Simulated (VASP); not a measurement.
# Zn (P6_3/mmc) in VASP: further runs, part 2 of 2

VASP 6.6.1. Earlier steps stand in the parts before.

## 4. Relaxation of cell and atoms, PBEsol, target pressure 6 GPa, at which the enthalpy is minimised

The input, INCAR:

```
SYSTEM = Zn
PREC = Accurate ; ENCUT = 600
EDIFF = 1E-7 ; ISMEAR = 1
SIGMA = 0.1 ; LREAL = .False.
LASPH = .True. ; NELM = 100
ALGO = Normal ; ISIF = 3
LWAVE = .False. ; LCHARG = .False.
GGA = PS ; IBRION = 2
NSW = 80 ; EDIFFG = -0.01
PSTRESS = 60.0
```

The input, KPOINTS:

```
Automatic mesh
0
Gamma
  14 14 7
  0 0 0
```

The input, POSCAR:

```
Zn
1.0
    2.6700000000      0.0000000000      0.0000000000
   -1.3350000000      2.3122880000      0.0000000000
    0.0000000000      0.0000000000      4.9660000000
Zn
2
Direct
    0.3333333333      0.6666666667      0.2500000000
    0.6666666667      0.3333333333      0.7500000000
```

Potentials or basis: VASP PAW PBE potentials, release 64 (Zn).

Run with:

```console
$ cat potpaw_PBE.64/Zn/POTCAR > POTCAR
$ mpirun -np 1 vasp_std > vasp.out
```

OUTCAR:

```text
SYSTEM = Zn
   PREC = Accurate
   ENCUT = 600
   EDIFF = 1E-7
   ISMEAR = 1
   LREAL = .False.
   LASPH = .True.
   NELM = 100
   ISIF = 3
   GGA = PS
   IBRION = 2
   NSW = 80
   EDIFFG = -0.01
   PSTRESS = 60.0

 ion  position               nearest neighbor table
   1  0.333  0.667  0.250-   2 2.92   2 2.92   2 2.92   2 2.92   2 2.92   2 2.92
   2  0.667  0.333  0.750-   1 2.92   1 2.92   1 2.92   1 2.92   1 2.92   1 2.92

  LATTYP: Found a hexagonal cell.
 ALAT       =     2.6700000000
 C/A-ratio  =     1.8599250936

  Lattice vectors:

 A1 = (   2.6700000000,   0.0000000000,   0.0000000000)
 A2 = (  -1.3350000000,   2.3122880000,   0.0000000000)
 A3 = (   0.0000000000,   0.0000000000,   4.9660000000)

Analysis of symmetry for initial positions (statically):
=====================================================================
[... 371 lines left out ...]
  ---------------------------------------------------
  ext. energy  EPLUGINS =         0.00000000
  ---------------------------------------------------
  free energy    TOTEN  =        -3.14311499 eV

  energy without entropy =       -3.14303958  energy(sigma->0) =       -3.14308985

 E-fermi :   4.0366     XC(G=0): -12.4386

 val. band max:        4.0056131000   @ k =   0.2857   0.0714   0.0000
 cond. band min:       4.0434800201   @ k =   0.1429  -0.0000   0.1429
 fundamental gap:      0.0378669201
 Fermi energy:         4.0366373217

 k-point     1 :       0.0000    0.0000    0.0000
  band No.  band energies     occupation
      1      -7.5779      2.00000
      2      -5.1596      2.00000
      3      -4.2221      2.00000
      4      -4.0469      2.00000
      5      -4.0469      2.00000
      6      -3.9572      2.00000
[... 433 lines left out ...]
      3      -4.4051      2.00000
      4      -4.1674      2.00000
      5      -4.1034      2.00000
      6      -4.0650      2.00000
[... 8 lines left out ...]
     15       9.8269      0.00000
     16      10.8286      0.00000

 [... further k-points ...]
[... 5 lines left out ...]
  --------------------------------------------------------------------------------------
  -------------------------------------------------------------------------------------
  Total        0.9988712      0.9988714      0.9856924     -0.0000000      0.0000000      0.0000000
  in kB       60.2070113     60.2070217     59.4126620     -0.0000000      0.0000000      0.0000000
  external PRESSURE =      -0.0577683 kB  Pullay stress =      60.0000000 kB
[... 21 lines left out ...]
  energy  without entropy=       -3.1430395836  energy(sigma->0) =       -3.14308985

  enthalpy is  TOTEN    =        -2.1476782480 eV   P V=        0.9954367403

 reached required accuracy - stopping structural energy minimisation
```

Run time: 6.6 min. Hardware: 1 thread of Intel Xeon Platinum 8259CL at 2.50GHz (Skylake/Cascade Lake), shared host; peak memory 0.2 GiB.

What came out:

```yaml
Free_energy: -3.1431 eV
Relaxed_volume: 13.29 Å³/atom
Relaxed_cell: a = 2.606 Å, b = 2.606 Å, c = 4.521 Å, α = 90.00°, β = 90.00°, γ = 120.00°
Space_group_after_relaxing_to_0.1_Å: P6_3/mmc (No. 194)
Energy_change_on_relaxing_the_run_minimises_the_enthalpy: -10.9 meV/atom
Ionic_steps: 15
Pressure_after_relaxing: 6.0 GPa
Band_gap_on_the_k_mesh: zero (bands 12 and 13 overlap by 3.43 eV)
```

Step by step:
```tsv
step	energy change (eV)	largest force (eV/Å)	pressure (GPa)	volume (Å³)
1	0.0000	0.0000	-5.57	30.66
2	0.0317	0.0000	10.65	26.00
3	-0.0139	0.0000	6.13	26.90
4	-0.0186	0.0000	6.28	26.73
5	-0.0197	0.0000	6.49	26.55
6	0.0020	0.0000	7.66	26.15
7	-0.0088	0.0000	7.12	26.32
8	-0.0171	0.0000	6.69	26.47
9	-0.0168	0.0000	6.68	26.46
10	-0.0139	0.0000	6.85	26.39
11	-0.0164	0.0000	6.72	26.45
12	-0.0154	0.0000	6.75	26.42
13	-0.0159	0.0000	6.75	26.43
14	-0.0274	0.0000	5.24	26.74
15	-0.0219	0.0000	5.99	26.58
```

Final structure:
```
Zn
1.0
     2.60571    0.00000    0.00000
    -1.30286    2.25661    0.00000
     0.00000    0.00000    4.52054
Zn
2
Direct
  0.33333 0.66667 0.25000
  0.66667 0.33333 0.75000
```

Levels at points of the mesh, in eV from the Fermi level:
```csv
k point,band 8,band 9,band 10,band 11,band 12,band 13,band 14,band 15,band 16
"(0.00, 0.00, 0.00)",-7.71,-7.71,-7.34,-7.34,-4.05,-2.12,17.42,17.67,17.67
"(0.50, 0.00, 0.00)",-7.31,-7.21,-7.16,-3.60,-2.66,3.39,3.65,5.31,6.13
```

Caveat: the cell is relaxed towards a set pressure, so the run minimises the enthalpy, not the energy; the PAW data sets were made with another functional, which shifts forces and pressure a little.

## 5. Relaxation of cell and atoms, PBEsol, target pressure 8 GPa, at which the enthalpy is minimised

The input, INCAR:

```
SYSTEM = Zn
  PREC = Accurate
  ENCUT = 600
  EDIFF = 1E-7
  ISMEAR = 1
  SIGMA = 0.1
  LREAL = .FALSE.
  LASPH = .TRUE.
  NELM = 80
  ALGO = Normal
  ISIF = 3
  LWAVE = .FALSE.
  LCHARG = .FALSE.
  GGA = PS
  IBRION = 2
  NSW = 80
  EDIFFG = -0.01
  PSTRESS = 80.0
```

The input, KPOINTS:

```
regular mesh
0
G
  14 14 7
  0 0 0
```

POSCAR is that of step 4.

Run with:

```console
$ cat potpaw_PBE.64/Zn/POTCAR > POTCAR
$ mpirun -np 1 vasp_std > vasp.out
```

Run time: 3.9 min. Hardware: 1 thread of Intel Xeon Platinum 8259CL at 2.50GHz (Skylake/Cascade Lake), shared host; peak memory 0.2 GiB.

Results (log left out):

* Free energy: -3.1252 eV
* Relaxed volume: 13.08 Å³/atom
* Relaxed cell: a = 2.594 Å, b = 2.594 Å, c = 4.492 Å, α = 90.00°, β = 90.00°, γ = 120.00°
* Space group after relaxing (to 0.1 Å): P6_3/mmc (No. 194)
* Energy change on relaxing (the run minimises the enthalpy): -2.0 meV/atom
* Ionic steps: 8
* Pressure after relaxing: 8.0 GPa
* Band gap on the k mesh: zero (bands 12 and 13 overlap by 3.38 eV)

Step by step:
```
step  energy change (eV)  largest force (eV/Å)  pressure (GPa)  volume (Å³)
   1              0.0000                0.0000           -5.57        30.66
   2              0.0922                0.0000           15.23        25.25
   3              0.0044                0.0000            8.12        26.49
   4             -0.0005                0.0000            8.27        26.31
   5              0.0011                0.0000            8.63        26.09
   6              0.0036                0.0000            8.74        26.03
   7             -0.0105                0.0000            7.28        26.31
   8             -0.0039                0.0000            8.00        26.17
```

Final structure:
```
Zn
1.0
     2.59376    0.00000    0.00000
    -1.29688    2.24626    0.00000
     0.00000    0.00000    4.49156
Zn
2
Direct
  0.33333 0.66667 0.25000
  0.66667 0.33333 0.75000
```

Levels at points of the mesh, in eV from the Fermi level:
```
           k point  band 8  band 9  band 10  band 11  band 12  band 13  band 14  band 15  band 16
(0.00, 0.00, 0.00)   -7.79   -7.79    -7.41    -7.41    -4.16    -2.11    17.63    17.80    17.80
(0.50, 0.00, 0.00)   -7.37   -7.27    -7.23    -3.69    -2.71     3.42     3.64     5.40     6.15
```

Caveat: the cell is relaxed towards a set pressure, so the run minimises the enthalpy, not the energy; the PAW data sets were made with another functional, which shifts forces and pressure a little.

## 6. Overview

```csv
cell,gap on the mesh (eV),pressure (GPa)
relaxed to 2 GPa,none,2.0
relaxed to 4 GPa,none,4.0
relaxed to 6 GPa,none,6.0
relaxed to 8 GPa,none,8.0
```

Alike in all rows: task relaxation of cell and atoms; level PBEsol; potentials or basis VASP PAW PBE potentials, release 64 (Zn); no spin polarisation; k mesh 14 × 14 × 7; cutoff (eV) 600; smearing methfessel-paxton 0.1 eV.

Caveats: the cell is relaxed towards a set pressure, so the run minimises the enthalpy, not the energy; the PAW data sets were made with another functional, which shifts forces and pressure a little.

Absolute energies hang on the potentials; compare differences alone.

The gap in the log of VASP goes by the Fermi energy; the results here count the filled bands.